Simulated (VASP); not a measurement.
Wanted: the native input for a VASP 6.6.1 run.

- Task: single point
- Functional: PBEsol
- Dispersion: D3(BJ)
- Potentials or basis: VASP PAW PBE potentials, release 64 (Al, Ni)
- Cutoff: 600 eV
- k mesh: 7 × 7 × 6
- Occupations: methfessel-paxton, width 0.02 eV
- Spin: collinear spin, ferromagnetic start
- Starting moments: [0.08, 0.55] μB
- Fixed moment: 0.7 μB
- Dipole correction: no
- Further INCAR settings: ALGO = Normal; EDIFF = 1e-06; NBANDS = 18

The structure of AlNi lies in POSCAR:

```
AlNi
1.0
    1.9386940000     -1.9531900000      0.0000000000
    1.9386940000      1.9531900000      0.0000000000
    0.0000000000      0.0000000000      3.0994300000
Al Ni
1 1
Direct
    0.0000000000      0.0000000000      0.0000000000
    0.5000000000      0.5000000000      0.5000000000
```

One way to write it, as run:

INCAR

```
SYSTEM = AlNi
ALGO = Normal
EDIFF = 1E-6
ENCUT = 600
GGA = PS
GGA_COMPAT = .FALSE.
ISIF = 2
ISMEAR = 1
ISPIN = 2
IVDW = 12
LASPH = .TRUE.
LCHARG = .TRUE.
LELF = .TRUE.
LMAXMIX = 4
LORBIT = 11
LREAL = .FALSE.
LVHAR = .TRUE.
LWAVE = .FALSE.
MAGMOM = 0.08 0.55
NBANDS = 18
NELM = 200
NUPDOWN = 0.7
PREC = Accurate
SIGMA = 0.02
```

KPOINTS

```
k-points
0
G
  7 7 6
  0 0 0
```

Potentials or basis: VASP PAW PBE potentials, release 64 (Al, Ni).

Launch:

```bash
$ cat potpaw_PBE.64/Al/POTCAR potpaw_PBE.64/Ni/POTCAR > POTCAR
$ mpirun -np 1 vasp_std > vasp.out
```

It gave:

| Quantity | Value |
| --- | --- |
| Pressure | -3.3 GPa |
| Net moment | 0.70 μB per cell |
| Site moments | Al +0.04; Ni +0.52 μB |
| Valence electrons inside the program's atomic spheres | Al 0.81; Ni 9.48 |
| Dispersion energy per atom | -0.416 eV |

Caveat: the stress differs along the axes, from -7 to -1 GPa; the PAW data sets were made with another functional, which shifts forces and pressure a little; the total moment is fixed, so each spin has its own Fermi level and the state may be an excited one.

It took 59 s on 1 thread of Intel Xeon 8481C (shared host), peak memory 0.2 GiB.
